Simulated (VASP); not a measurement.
A run of VASP 6.6.1 is set up as follows.

File INCAR:

```
SYSTEM = Na16Cu
PREC = Accurate ; ENCUT = 520
EDIFF = 1E-6 ; ISMEAR = 0
SIGMA = 0.15 ; LREAL = Auto
LASPH = .TRUE. ; NELM = 100
ALGO = Normal ; ISIF = 2
LWAVE = .FALSE. ; LCHARG = .FALSE.
GGA = PE ; NBANDS = 76
```

File KPOINTS:

```
Automatic mesh
0
G
  2 2 2
  0 0 0
```

POSCAR

```
Na16Cu
1.0
    8.4600000000      0.0000000000      0.0000000000
    0.0000000000      8.4600000000      0.0000000000
    0.0000000000      0.0000000000      8.4600000000
Na Cu
16 1
Direct
    0.0435861702     -0.0003234043     -0.0247341608
    0.4560842790     -0.0011936170     -0.0531752955
    0.0204059102      0.4998213948      0.0438469267
   -0.0611316785      0.0032734043      0.4706326241
    0.2557308511      0.2168801418      0.3057781324
    0.4875120567      0.5005152482      0.0166912530
    0.5311416076      0.0006834515      0.5303002364
    0.7279346336      0.2270552009      0.2124226950
   -0.0234671395      0.4993861702      0.4751500000
    0.2541784870      0.7836306147      0.3078635934
    0.2439211584      0.3011988180      0.7446405437
    0.5327024823      0.4998917258      0.5000243499
    0.7293217494      0.7733165485      0.2139148936
    0.7793235225      0.2551333333      0.7655963357
    0.2440917258      0.6958742317      0.7453226950
    0.7812209220      0.7462236407      0.7639046099
    0.2153788416     -0.0019294326      0.6383303783
```

Potentials or basis: VASP PAW PBE potentials, release 64 (Na_pv, Cu).

Run with:

```bash
$ cat potpaw_PBE.64/Na_pv/POTCAR potpaw_PBE.64/Cu/POTCAR > POTCAR
$ mpirun -np 1 vasp_std > vasp.out
```

Task: What does it give for the largest force?

Result: 0.025 eV/Å.

Task: What does it give for the band gap on the k mesh?

Result: Zero (an odd number of electrons rules out a gap without spin polarisation).

Task: Predict the pressure.

Result: 0.1 GPa.

Forces in eV/Å, atoms in the order of the input:
```
Na  -0.010  0.001 -0.014
Na   0.006  0.000  0.002
Na   0.003 -0.001  0.001
Na  -0.008 -0.001  0.010
Na   0.002 -0.006  0.001
Na  -0.016  0.001  0.006
Na   0.018 -0.002 -0.015
Na   0.008 -0.003  0.004
Na  -0.001 -0.001  0.004
Na   0.003  0.004 -0.001
Na  -0.002  0.011  0.001
Na  -0.011  0.000 -0.007
Na   0.008  0.004  0.004
Na  -0.009  0.013  0.008
Na  -0.003 -0.011  0.001
Na  -0.009 -0.014  0.007
Cu   0.022  0.005 -0.010
```

Caveat: the k points lie up to 0.37 Å⁻¹ apart, too coarse for converged energies and pressures of a metal.

The PBE single point behind this (17 atoms in its input) took 5.1 min of wall time on one MPI rank of Intel Xeon Platinum 8488C (Sapphire Rapids). The host was shared with other jobs, which can slow a run.
